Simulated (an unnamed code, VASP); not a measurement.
## SnH3Au in VASP and in the unnamed code

INCAR

```
ALGO     = Normal         # electronic algorithm
EDIFF    = 1E-6           # SCF threshold, eV
ENCUT    = 500            # plane-wave cutoff, eV
GGA      = PS             # functional
GGA_COMPAT= False        
ISIF     = 2              # what is computed and relaxed
ISMEAR   = 0              # smearing method
LASPH    = True           # aspherical terms in the spheres
LCHARG   = False          # write CHGCAR
LREAL    = False          # projectors in reciprocal space
LWAVE    = False          # write WAVECAR
NBANDS   = 22             # bands
NELM     = 120            # most SCF steps
PREC     = Accurate       # precision mode
SIGMA    = 0.05           # smearing width, eV
```

The input KPOINTS:

```
k-points
0
Gamma
  4 4 4
```

The input POSCAR:

```
SnH3Au
1.0
    3.8638436982      0.0000000000      0.0000000000
    0.0000000000      3.8638436982      0.0000000000
    0.0000000000      0.0000000000      3.8638436982
Au Sn H
1 1 3
Direct
    0.0000000000      0.0000000000      0.0000000000
    0.5000000000      0.5000000000      0.5000000000
    0.5000000000      0.5000000000      0.0000000000
    0.5000000000      0.0000000000      0.5000000000
    0.0000000000      0.5000000000      0.5000000000
```

Input for the unnamed code:

```yaml
crystal:
  lattice:
    - [3.8638436982, 0.0, 0.0]
    - [0.0, 3.8638436982, 0.0]
    - [0.0, 0.0, 3.8638436982]
  atoms:
    - { symbol: Au, position: [0.0, 0.0, 0.0] }
    - { symbol: Sn, position: [0.5, 0.5, 0.5] }
    - { symbol: H, position: [0.5, 0.5, 0.0] }
    - { symbol: H, position: [0.5, 0.0, 0.5] }
    - { symbol: H, position: [0.0, 0.5, 0.5] }
basis:
  ecutwfc: 420
kpoints:
  mp_grid: { grid: [4, 4, 4] }
hamiltonian:
  xc: pbesol
scf:
  occupations: { method: gaussian, width: 0.05 }
output:
  forces: true
  stress: true
  eigenvalues: true
```

Alike in both runs: task single point; functional PBEsol; k mesh 4 × 4 × 4; occupations gaussian, width 0.05 eV; no spin polarisation.

|  | VASP | unnamed code |
| --- | --- | --- |
| version | VASP 6.6.1 | unnamed code |
| potentials or method | VASP PAW PBE potentials, release 64 (Au, Sn_d, H) | scalar-relativistic, plane waves, PAW |
| plane-wave cutoff (eV) | 500 | 420 |
| valence electrons in the cell | 28 | 36 |

```tsv
	VASP	unnamed code	unnamed code less VASP
gap on the k mesh at the Fermi level (eV)	none	none	-
pressure (GPa)	3.3	3.4	+0.14
```

VASP's potentials were made for PBE, not for PBEsol. A gap of «none» marks a metal or a gap that the smearing closes. VASP's potentials hold 28 valence electrons a cell and the unnamed code's 36, so a difference there can come from the potentials and not from the codes.

The k mesh is coarse, so the values compare programs but aren't converged. Spin-orbit coupling is off throughout.

Time and hardware:

|  | VASP | unnamed code |
| --- | --- | --- |
| wall time | not given | 2.4 s |
| run on | 1 core | 1 thread |
| processor | Intel Xeon Platinum 8259CL (Skylake/Cascade Lake) | Arm Neoverse N1 |
| launch command | `mpirun -np 1 vasp_std > vasp.out` | `dft run input.yaml --threads 1 --pin off --max-ram 1228MiB --backend cpu --events-out ev --progress --plain --runs-dir out` |

Each time is that of a single run on a shared host, so it is rough. A run may also have computed things that aren't shown. The unnamed code was a development build. These times show the scale of the cost.
